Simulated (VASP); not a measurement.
Pb:

```xyz
1
Lattice="-1.9797 1.9797 1.9797 1.9797 -1.9797 1.9797 1.9797 1.9797 -1.9797" Properties=species:S:1:pos:R:3 pbc="T T T"
Pb    0.0000    0.0000    0.0000
```

This isn't the form of Pb at room conditions, which is fcc.

* Program: VASP 6.6.1
* Task: relaxation of cell and atoms
* Functional: PBEsol
* Potentials or basis: VASP PAW PBE potentials, release 64 (Pb_d)
* Cutoff: 600 eV
* k mesh: 15 × 15 × 15
* Occupations: methfessel-paxton, width 0.05 eV
* Spin: no spin polarisation

At the start: pressure -1.5 GPa; volume 31.03 Å³/atom.

Task: Where does the relaxation end?

Result: Over 3 steps the energy falls by 5.2 meV/atom and the volume is 29.94 Å³/atom (-3.5 %); space group Im-3m (No. 229, to 0.1 Å) before and after.

The path:
| step | energy change (eV) | largest force (eV/Å) | pressure (GPa) | volume (Å³) |
| --- | --- | --- | --- | --- |
| 1 | 0.0000 | 0.0000 | -1.49 | 31.03 |
| 2 | -0.0051 | 0.0000 | 0.26 | 29.76 |
| 3 | -0.0052 | 0.0000 | 0.01 | 29.94 |

Final structure:
```xyz
1
Lattice="-1.9560 1.9560 1.9560 1.9560 -1.9560 1.9560 1.9560 1.9560 -1.9560" Properties=species:S:1:pos:R:3 pbc="T T T"
Pb    0.0000    0.0000    0.0000
```

Caveat: the PAW data sets were made with another functional, which shifts forces and pressure a little.

Run time: the PBEsol cell relaxation behind this took 37 s (wall time) on one MPI rank of Intel Xeon 6975P-C (Granite Rapids). Command: `mpirun -np 1 vasp_std > vasp.out`. The host was shared with other jobs.
